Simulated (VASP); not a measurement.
# ReP4Au3 (Pm-3m) in VASP: further runs

The runs below take ReP4Au3 through single point, with PBE.

All numbers are computed with VASP 6.6.1; they aren't measurements. Logs are shortened: lines on timing, memory, paths and dates and some standing lists are left out, and cuts for length are marked.

## Step 1: The cell of the first run

It takes space group Pm-3m (No. 221, cubic). The conventional cell has a = 5.185 Å, b = 5.185 Å, c = 5.185 Å, α = 90.00°, β = 90.00°, γ = 90.00°. Within 3.4 Å of Re (site symmetry m-3m) lie 6 Au at 2.59 Å. P (site symmetry 4/mmm) has 2 P at 2.59 Å and 4 Au at 2.59 Å within 3.4 Å. Within 3.4 Å of P (site symmetry m-3m) lie 6 P at 2.59 Å. Au (site symmetry 4/mmm) has 2 Re at 2.59 Å and 4 P at 2.59 Å within 3.4 Å.

The cell was generated, and may not be a known phase.

## Step 2: Single point, PBE

Contents of INCAR:

```
SYSTEM = ReP4Au3
PREC     = Accurate       ! precision mode
ENCUT    = 600            ! plane-wave cutoff, eV
EDIFF    = 1E-6           ! SCF threshold, eV
ISMEAR   = 0              ! smearing method
SIGMA    = 0.2            ! smearing width, eV
LREAL    = .FALSE.        ! projectors in reciprocal space
LASPH    = .TRUE.         ! aspherical terms in the spheres
NELM     = 120            ! most SCF steps
ALGO     = Normal         ! electronic algorithm
ISIF     = 2              ! what is computed and relaxed
LWAVE    = .FALSE.        ! write WAVECAR
LCHARG   = .TRUE.         ! write CHGCAR
GGA      = PE             ! functional
LELF     = .TRUE.         ! ELF
LVHAR    = .TRUE.       
NBANDS   = 40             ! bands
GGA_COMPAT= .FALSE.
```

Contents of KPOINTS:

```
regular mesh
0
G
  3 3 3
  0 0 0
```

Contents of POSCAR:

```
ReP4Au3
1.0
    5.1852216065      0.0000000000      0.0000000000
    0.0000000000      5.1852216065      0.0000000000
    0.0000000000      0.0000000000      5.1852216065
Re P Au
1 4 3
Direct
    0.5000000000      0.5000000000      0.5000000000
    0.5000000000      0.0000000000      0.0000000000
    0.0000000000      0.5000000000      0.0000000000
    0.0000000000      0.0000000000      0.5000000000
    0.0000000000      0.0000000000      0.0000000000
    0.0000000000      0.5000000000      0.5000000000
    0.5000000000      0.0000000000      0.5000000000
    0.5000000000      0.5000000000      0.0000000000
```

Potentials or basis: VASP PAW PBE potentials, release 64 (Re, P, Au).

On the command line:

```
$ cat potpaw_PBE.64/Re/POTCAR potpaw_PBE.64/P/POTCAR potpaw_PBE.64/Au/POTCAR > POTCAR
$ mpirun -np 1 vasp_std > vasp.out
```

OUTCAR:

```text
SYSTEM = ReP4Au3
   PREC = Accurate
   ENCUT = 600
   EDIFF = 1E-6
   ISMEAR = 0
   LREAL = .FALSE.
   LASPH = .TRUE.
   NELM = 120
   ISIF = 2
   GGA = PE

 ion  position               nearest neighbor table
   1  0.500  0.500  0.500-   6 2.59   7 2.59   8 2.59   8 2.59   7 2.59   6 2.59
   2  0.500  0.000  0.000-   5 2.59   7 2.59   8 2.59   7 2.59   8 2.59   5 2.59
   3  0.000  0.500  0.000-   5 2.59   6 2.59   8 2.59   6 2.59   5 2.59   8 2.59
   4  0.000  0.000  0.500-   5 2.59   6 2.59   7 2.59   5 2.59   6 2.59   7 2.59
   5  0.000  0.000  0.000-   2 2.59   3 2.59   4 2.59   4 2.59   3 2.59   2 2.59
   6  0.000  0.500  0.500-   1 2.59   3 2.59   4 2.59   3 2.59   4 2.59   1 2.59
   7  0.500  0.000  0.500-   1 2.59   2 2.59   4 2.59   2 2.59   1 2.59   4 2.59
   8  0.500  0.500  0.000-   1 2.59   2 2.59   3 2.59   1 2.59   2 2.59   3 2.59

  LATTYP: Found a simple cubic cell.
 ALAT       =     5.1852216065

  Lattice vectors:

 A1 = (   5.1852216065,   0.0000000000,   0.0000000000)
 A2 = (   0.0000000000,   5.1852216065,   0.0000000000)
 A3 = (   0.0000000000,   0.0000000000,   5.1852216065)

Analysis of symmetry for initial positions (statically):
=====================================================================
 Subroutine PRICEL returns:
 Original cell was already a primitive cell.

 Routine SETGRP: Setting up the symmetry group for a
 simple cubic supercell.

 Subroutine GETGRP returns: Found 48 space group operations
 (whereof 48 operations were pure point group operations)
 out of a pool of 48 trial point group operations.

The static configuration has the point symmetry O_h .

Analysis of symmetry for dynamics (positions and initial velocities):
=====================================================================
 Subroutine PRICEL returns:
 Original cell was already a primitive cell.

 Routine SETGRP: Setting up the symmetry group for a
 simple cubic supercell.

 Subroutine GETGRP returns: Found 48 space group operations
 (whereof 48 operations were pure point group operations)
 out of a pool of 48 trial point group operations.

The dynamic configuration has the point symmetry O_h .

 Subroutine INISYM returns: Found 48 space group operations
 (whereof 48 operations are pure point group operations),
 and found     1 'primitive' translations

----------------------------------------------------------------------------------------

                                     Primitive cell

  volume of cell :     139.4126

  direct lattice vectors                    reciprocal lattice vectors
     5.185221606  0.000000000  0.000000000     0.192855788  0.000000000  0.000000000
     0.000000000  5.185221606  0.000000000     0.000000000  0.192855788  0.000000000
     0.000000000  0.000000000  5.185221606     0.000000000  0.000000000  0.192855788

  length of vectors
     5.185221606  5.185221606  5.185221606     0.192855788  0.192855788  0.192855788

  position of ions in fractional coordinates (direct lattice)
     0.500000000  0.500000000  0.500000000
     0.500000000  0.000000000  0.000000000
     0.000000000  0.500000000  0.000000000
     0.000000000  0.000000000  0.500000000
     0.000000000  0.000000000  0.000000000
     0.000000000  0.500000000  0.500000000
     0.500000000  0.000000000  0.500000000
     0.500000000  0.500000000  0.000000000

  ion indices of the primitive-cell ions
   primitive index   ion index
                 1           1
                 2           2
                 3           3
                 4           4
                 5           5
                 6           6
                 7           7
                 8           8

----------------------------------------------------------------------------------------

 KPOINTS: regular mesh

Automatic generation of k-mesh.
 Grid dimensions read from file:
 generate k-points for:    3    3    3

 Generating k-lattice:

  Cartesian coordinates                     Fractional coordinates (reciprocal lattice)
     0.064285263  0.000000000  0.000000000     0.333333333  0.000000000  0.000000000
     0.000000000  0.064285263  0.000000000     0.000000000  0.333333333  0.000000000
     0.000000000  0.000000000  0.064285263     0.000000000  0.000000000  0.333333333

  Length of vectors
     0.064285263  0.064285263  0.064285263

  Shift w.r.t. Gamma in fractional coordinates (k-lattice)
     0.000000000  0.000000000  0.000000000

 Subroutine IBZKPT returns following result:
 ===========================================

 Found      4 irreducible k-points:

 Following reciprocal coordinates:
            Coordinates               Weight
  0.000000  0.000000  0.000000      1.000000
  0.333333  0.000000  0.000000      6.000000
  0.333333  0.333333  0.000000     12.000000
  0.333333  0.333333  0.333333      8.000000
   k-points           NKPTS =      4   k-points in BZ     NKDIM =      4   number of bands    NBANDS=     40
   number of dos      NEDOS =    301   number of ions     NIONS =      8
   total plane-waves  NPLWV =  74088
   dimension x,y,z NGX =    42 NGY =   42 NGZ =   42
   dimension x,y,z NGXF=    84 NGYF=   84 NGZF=   84
   ions per type =               1   4   3
   NGX,Y,Z   is equivalent  to a cutoff of  13.47, 13.47, 13.47 a.u.
   NGXF,Y,Z  is equivalent  to a cutoff of  26.93, 26.93, 26.93 a.u.
 SYSTEM =  ReP4Au3
   PREC   = accura    normal or accurate (medium, high low for compatibility)
   ISTART =      0    job   : 0-new  1-cont  2-samecut
   ICHARG =      2    charge: 1-file 2-atom 10-const
   ISPIN  =      1    spin polarized calculation?
   LNONCOLLINEAR =      F non collinear calculations
   LSORBIT =      F    spin-orbit coupling
   LASPH  =      T    aspherical Exc in radial PAW
   ENCUT  =  600.0 eV  44.10 Ry    6.64 a.u.  10.36 10.36 10.36*2*pi/ulx,y,z
   NELM   =    120;   NELMIN=  2; NELMDL= -5     # of ELM steps
   EDIFF  = 0.1E-05   stopping-criterion for ELM
   LREAL  =      F    real-space projection
   EDIFFG = 0.1E-04   stopping-criterion for IOM
   NSW    =      0    number of steps for IOM
   IBRION =     -1    ionic relax: 0-MD 1-quasi-New 2-CG
   NFREE  =      0    steps in history (QN), initial steepest desc. (CG)
   ISIF   =      2    stress and relaxation
   ISYM   =      2    0-nonsym 1-usesym 2-fastsym
   POTIM  = 0.5000    time-step for ionic-motion
   TEBEG  =    0.0;   TEEND  =   0.0 temperature during run
   PSTRESS=    0.0 pullay stress
   NELECT =      60.0000    total number of electrons
   NUPDOWN=      -1.0000    fix difference up-down
   EMIN   =  10.00;   EMAX   =-10.00  energy-range for DOS
   EFERMI =   0.00;   METHOD = LEGACY
   ISMEAR =     0;   SIGMA  =   0.20  broadening in eV -4-tet -1-fermi 0-gaus
   EFERMI_NEDOS =   21; number of points for ismear=-14 and -15
   IALGO  =     38    algorithm
   IMIX   =      4    mixing-type and parameters
     AMIX     =   0.40;   BMIX     =  1.00
     AMIX_MAG =   1.60;   BMIX_MAG =  1.00
  volume/ion in A,a.u.               =      17.43       117.60
  Fermi-wavevector in a.u.,A,eV,Ry     =   1.236017  2.335734 20.786152  1.527739
  Thomas-Fermi vector in A             =   2.370643
   LORBIT       =      0    0 simple, 1 ext, 2 COOP (PROOUT), +10 PAW based schemes
   GGA     = PE    functional components
   LHFCALC =     F    Hartree Fock is set to
   AEXX    =    0.0000 exact exchange contribution
   IVDW    =     0    specifies the selected vdW correction
   LEPSILON=     F    determine dielectric tensor
   LRPA    =     F    only Hartree local field effects (RPA)
 non-spin polarized calculation
 Gauss-broadening in eV      SIGMA  =   0.20
  energy-cutoff  :      600.00
  volume of cell :      139.41
 maximum number of plane-waves:      4697
 NGX is ok and might be reduce to    42

 number of electron      59.9999996 magnetization

 Free energy of the ion-electron system (eV)
  ---------------------------------------------------
  ext. energy  EPLUGINS =         0.00000000
  ---------------------------------------------------
  free energy    TOTEN  =       -39.70293740 eV

  energy without entropy =      -39.65493851  energy(sigma->0) =      -39.67893796

 E-fermi :   7.6915     XC(G=0): -11.5402

 val. band max:        7.5446955104   @ k =   0.3333   0.3333   0.0000
 cond. band min:       7.7302768928   @ k =   0.0000   0.0000   0.0000
 fundamental gap:      0.1855813824
 Fermi energy:         7.6915331409

 k-point     1 :       0.0000    0.0000    0.0000
  band No.  band energies     occupation
      1      -5.7635      2.00000
      2      -3.0169      2.00000
      3      -3.0169      2.00000
      4      -0.1812      2.00000
      5       0.9954      2.00000
      6       1.6183      2.00000
[... 32 lines left out ...]
     39      12.9293      0.00000
     40      13.3239      0.00000

 k-point     2 :       0.3333    0.0000    0.0000
  band No.  band energies     occupation
      1      -5.3185      2.00000
      2      -3.5680      2.00000
      3      -2.6787      2.00000
      4      -0.4640      2.00000
      5       0.9147      2.00000
      6       1.4767      2.00000
[... 32 lines left out ...]
     39      13.1485      0.00000
     40      13.4259      0.00000

 k-point     3 :       0.3333    0.3333    0.0000
  band No.  band energies     occupation
      1      -4.8687      2.00000
      2      -3.3367      2.00000
      3      -3.0642      2.00000
      4      -0.9251      2.00000
      5       0.9640      2.00000
      6       1.4223      2.00000
[... 32 lines left out ...]
     39      11.4685      0.00000
     40      13.3286      0.00000

 k-point     4 :       0.3333    0.3333    0.3333
  band No.  band energies     occupation
      1      -4.4129      2.00000
      2      -2.9998      2.00000
      3      -2.9998      2.00000
      4      -1.9995      2.00000
      5       1.1884      2.00000
      6       1.2311      2.00000
[... 32 lines left out ...]
     39      11.4783      0.00000
     40      11.5900      0.00000

------------------------ aborting loop because EDIFF is reached ----------------------------------------

  FORCE on cell =-STRESS in cart. coord.  units (eV):
  Direction    XX          YY          ZZ          XY          YZ          ZX
  --------------------------------------------------------------------------------------
  -------------------------------------------------------------------------------------
  Total       -0.3018281     -0.3018281     -0.3018281      0.0000000      0.0000000      0.0000000
  in kB       -3.4687128     -3.4687128     -3.4687128      0.0000000      0.0000000      0.0000000
  external PRESSURE =      -3.4687128 kB  Pullay stress =       0.0000000 kB

 VOLUME and BASIS-vectors are now :
 -----------------------------------------------------------------------------
  energy-cutoff  :      600.00
  volume of cell :      139.41
      direct lattice vectors                 reciprocal lattice vectors
     5.185221606  0.000000000  0.000000000     0.192855788  0.000000000  0.000000000
     0.000000000  5.185221606  0.000000000     0.000000000  0.192855788  0.000000000
     0.000000000  0.000000000  5.185221606     0.000000000  0.000000000  0.192855788

 POSITION                                       TOTAL-FORCE (eV/Angst)
 -----------------------------------------------------------------------------------
      2.59261      2.59261      2.59261         0.000000      0.000000      0.000000
      2.59261      0.00000      0.00000         0.000000      0.000000      0.000000
      0.00000      2.59261      0.00000         0.000000      0.000000      0.000000
      0.00000      0.00000      2.59261         0.000000      0.000000      0.000000
      0.00000      0.00000      0.00000         0.000000      0.000000      0.000000
      0.00000      2.59261      2.59261         0.000000      0.000000      0.000000
      2.59261      0.00000      2.59261         0.000000      0.000000      0.000000
      2.59261      2.59261      0.00000         0.000000      0.000000      0.000000
 -----------------------------------------------------------------------------------
    total drift:                                0.000000     -0.000000      0.000000

  FREE ENERGIE OF THE ION-ELECTRON SYSTEM (eV)
  ---------------------------------------------------
  free  energy   TOTEN  =       -39.7029374014 eV

  energy  without entropy=      -39.6549385111  energy(sigma->0) =      -39.67893796
```

It took 47 s on 1 thread of Intel Xeon 8481C, shared host; peak memory 0.26 GiB.

Results:

| Quantity | Value |
| --- | --- |
| Free energy | -39.7029 eV |
| Pressure | -0.3 GPa |
| Band gap on the k mesh | zero (bands 30 and 31 overlap by 0.85 eV) |

Caveat: the k points lie up to 0.40 Å⁻¹ apart, too coarse for converged energies and pressures of a metal; spin-orbit coupling is left out, which moves the levels of the heavy elements.

## Step 3: Single point, PBE

This run uses another cell than the first one, of 16.91 Å³/atom.

Contents of INCAR:

```
SYSTEM = ReP4Au3
PREC = Accurate ; ENCUT = 600
EDIFF = 1E-6 ; ISMEAR = 0
SIGMA = 0.2 ; LREAL = .FALSE.
LASPH = .TRUE. ; NELM = 120
ALGO = Normal ; ISIF = 2
LWAVE = .FALSE. ; LCHARG = .FALSE.
GGA = PE ; NBANDS = 40
GGA_COMPAT = .FALSE.
```

KPOINTS is that of step 2.

Contents of POSCAR:

```
ReP4Au3
1.0
    5.1331296766      0.0000000000      0.0000000000
    0.0000000000      5.1331296766      0.0000000000
    0.0000000000      0.0000000000      5.1331296766
Re P Au
1 4 3
Direct
    0.0000000000      0.0000000000      0.0000000000
    0.5000000000      0.0000000000      0.0000000000
    0.0000000000      0.5000000000      0.0000000000
    0.0000000000      0.0000000000      0.5000000000
    0.5000000000      0.5000000000      0.5000000000
    0.0000000000      0.5000000000      0.5000000000
    0.5000000000      0.0000000000      0.5000000000
    0.5000000000      0.5000000000      0.0000000000
```

Potentials or basis: VASP PAW PBE potentials, release 64 (Re, P, Au).

On the command line:

```
$ cat potpaw_PBE.64/Re/POTCAR potpaw_PBE.64/P/POTCAR potpaw_PBE.64/Au/POTCAR > POTCAR
$ mpirun -np 1 vasp_std > vasp.out
```

OUTCAR:

```text
SYSTEM = ReP4Au3
   PREC = Accurate
   ENCUT = 600
   EDIFF = 1E-6
   ISMEAR = 0
   LREAL = .FALSE.
   LASPH = .TRUE.
   NELM = 120
   ISIF = 2
   GGA = PE

 ion  position               nearest neighbor table
   1  0.000  0.000  0.000-   2 2.57   3 2.57   4 2.57   4 2.57   3 2.57   2 2.57
   2  0.500  0.000  0.000-   1 2.57   7 2.57   8 2.57   7 2.57   8 2.57   1 2.57
   3  0.000  0.500  0.000-   1 2.57   6 2.57   8 2.57   6 2.57   1 2.57   8 2.57
   4  0.000  0.000  0.500-   1 2.57   6 2.57   7 2.57   1 2.57   6 2.57   7 2.57
   5  0.500  0.500  0.500-   6 2.57   7 2.57   8 2.57   8 2.57   7 2.57   6 2.57
   6  0.000  0.500  0.500-   3 2.57   4 2.57   5 2.57   3 2.57   4 2.57   5 2.57
   7  0.500  0.000  0.500-   2 2.57   4 2.57   5 2.57   2 2.57   5 2.57   4 2.57
[... 364 lines left out ...]
  external PRESSURE =       3.5665143 kB  Pullay stress =       0.0000000 kB

 VOLUME and BASIS-vectors are now :
 -----------------------------------------------------------------------------
  energy-cutoff  :      600.00
  volume of cell :      135.25
      direct lattice vectors                 reciprocal lattice vectors
     5.133129677  0.000000000  0.000000000     0.194812924  0.000000000  0.000000000
     0.000000000  5.133129677  0.000000000     0.000000000  0.194812924  0.000000000
     0.000000000  0.000000000  5.133129677     0.000000000  0.000000000  0.194812924

 POSITION                                       TOTAL-FORCE (eV/Angst)
 -----------------------------------------------------------------------------------
      0.00000      0.00000      0.00000         0.000000      0.000000      0.000000
      2.56656      0.00000      0.00000         0.000000      0.000000      0.000000
      0.00000      2.56656      0.00000         0.000000      0.000000      0.000000
      0.00000      0.00000      2.56656         0.000000      0.000000      0.000000
      2.56656      2.56656      2.56656         0.000000      0.000000      0.000000
      0.00000      2.56656      2.56656         0.000000      0.000000      0.000000
      2.56656      0.00000      2.56656         0.000000      0.000000      0.000000
      2.56656      2.56656      0.00000         0.000000      0.000000      0.000000
 -----------------------------------------------------------------------------------
    total drift:                                0.000000     -0.000000      0.000000

  FREE ENERGIE OF THE ION-ELECTRON SYSTEM (eV)
  ---------------------------------------------------
  free  energy   TOTEN  =       -40.8336940644 eV

  energy  without entropy=      -40.7336787220  energy(sigma->0) =      -40.78368639
```

stdout:

```text
POSCAR found type information on POSCAR ReP Au
 POSCAR found :  3 types and       8 ions
 scaLAPACK will be used
 LDA part: xc-table for (Slater+PW92), standard interpolation
 POSCAR, INCAR and KPOINTS ok, starting setup
 FFT: planning ... GRIDC
 FFT: planning ... GRID_SOFT
 FFT: planning ... GRID
 WAVECAR not read
 entering main loop
```

It took 45 s on 1 thread of Intel Xeon (Emerald Rapids), shared host; peak memory 0.26 GiB.

What came out:

```
Free energy            : -40.8337 eV
Pressure               : 0.4 GPa
Band gap on the k mesh : zero (bands 30 and 31 overlap by 1.88 eV)
```

Caveat: the k points lie up to 0.41 Å⁻¹ apart, too coarse for converged energies and pressures of a metal; spin-orbit coupling is left out, which moves the levels of the heavy elements.

The gap in the log of VASP goes by the Fermi energy; the results here count the filled bands.